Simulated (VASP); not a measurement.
A run of VASP 6.6.1 is set up as follows.

POSCAR

```
SrTl2Ge2
1.0
    0.0000000000      4.6681210000      0.0000000000
    4.6681210000      0.0000000000      0.0000000000
    2.3340610000      2.3340610000     -5.6909120000
Ge Tl Sr
2 2 1
Direct
    0.3860000000      0.3860000000      0.2280000000
    0.6140000000      0.6140000000      0.7720000000
    0.7500000000      0.2500000000      0.5000000000
    0.2500000000      0.7500000000      0.5000000000
    0.0000000000      0.0000000000      0.0000000000
```

The input INCAR.step1:

```
PREC = Accurate ; ENCUT = 550
ISMEAR = -1 ; SIGMA = 0.1
LREAL = F ; LASPH = T
NELM = 120 ; NBANDS = 40
GGA = PE ; ALGO = Normal
EDIFF = 1E-5 ; LWAVE = T
LCHARG = F ; GGA_COMPAT = F
```

INCAR.step2

```
PREC = Accurate ; ENCUT = 550
EDIFF = 1E-6 ; ISMEAR = -1
SIGMA = 0.1 ; LREAL = F
LASPH = T ; NELM = 120
ALGO = Normal ; ISIF = 2
LWAVE = F ; LCHARG = F
METAGGA = R2SCAN ; LMIXTAU = T
NBANDS = 40 ; ISTART = 1
GGA_COMPAT = F
```

KPOINTS

```
regular mesh
0
Gamma
  4 4 4
```

Potentials or basis: VASP PAW PBE potentials, release 64 (Ge_d, Tl_d, Sr_sv).

The run is started by

```console
$ cat potpaw_PBE.64/Ge_d/POTCAR potpaw_PBE.64/Tl_d/POTCAR potpaw_PBE.64/Sr_sv/POTCAR > POTCAR
$ cp INCAR.step1 INCAR
$ mpirun -np 1 vasp_std > vasp.out
$ cp INCAR.step2 INCAR
$ mpirun -np 1 vasp_std > vasp.out
```

Q: What does it give for the pressure?

A: 6.9 GPa.

Q: Estimate the band gap on the k mesh.

A: Zero (bands 32 and 33 overlap by 0.89 eV).

Q: Estimate the largest force.

A: 1.049 eV/Å.

Forces in eV/Å, atoms in the order of the input:
```
Ge   0.000  0.000  1.049
Ge   0.000  0.000 -1.049
Tl   0.000  0.000  0.000
Tl   0.000  0.000  0.000
Sr   0.000  0.000  0.000
```

Caveat: the k points lie up to 0.36 Å⁻¹ apart, too coarse for converged energies and pressures of a metal; the PAW data sets were made with another functional, which shifts forces and pressure a little; spin-orbit coupling is left out, which moves the levels of the heavy elements.

The r2SCAN single point behind this (5 atoms in its input) needed 3.6 min of wall time on one MPI rank of Intel Xeon (Emerald Rapids). The host was shared with other jobs, which can slow a run.
